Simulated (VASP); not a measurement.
Write the native input for VASP 6.6.1 that does the following.

```yaml
Task: single point
Functional: LDA
Potentials_or_basis: VASP PAW LDA potentials, release 64 (Ba_sv, O, Hf_pv)
Cutoff: 600 eV
k_mesh: 6 × 6 × 6
Occupations: gaussian, width 0.02 eV
Spin: no spin polarisation
Dipole_correction: no
Further_INCAR_settings: ALGO = Normal; EDIFF = 1e-06; NBANDS = 27
```

The structure of BaHfO3 lies in POSCAR:

```
BaHfO3
1.0
    4.0685612896      0.0000000000      0.0000000000
    0.0000000000      4.0685612896      0.0000000000
    0.0000000000      0.0000000000      4.1648691756
Ba O Hf
1 3 1
Direct
    0.0000000000      0.0000000000      0.0000000000
    0.5000000000      0.5000000000      0.0000000000
    0.0000000000      0.5000000000      0.5000000000
    0.5000000000      0.0000000000      0.5000000000
    0.5000000000      0.5000000000      0.5000000000
```

These files were run (other wordings do the same):

INCAR

```
PREC = Accurate
ENCUT = 600
EDIFF = 1E-6
ISMEAR = 0
SIGMA = 0.02
LREAL = F
LASPH = T
NELM = 120
ALGO = Normal
ISIF = 2
LWAVE = F
LCHARG = F
NBANDS = 27
GGA_COMPAT = F
```

KPOINTS

```
Automatic mesh
0
Gamma
  6 6 6
```

Potentials or basis: VASP PAW LDA potentials, release 64 (Ba_sv, O, Hf_pv).

Command:

```bash
$ cat potpaw_LDA.64/Ba_sv/POTCAR potpaw_LDA.64/O/POTCAR potpaw_LDA.64/Hf_pv/POTCAR > POTCAR
$ mpirun -np 1 vasp_std > vasp.out
```

Results of the run:

```json
{
 "Pressure": "3.1 GPa",
 "Band gap on the k mesh": "3.42 eV (least direct gap 3.58 eV)"
}
```

Caveat: the stress differs along the axes, from -2 to 5 GPa; spin-orbit coupling is left out, which moves the levels of the heavy elements.

It took 85 s on 1 thread of Intel(R) Xeon(R) Processor (Emerald Rapids), with other jobs on the host, peak memory 0.23 GiB.
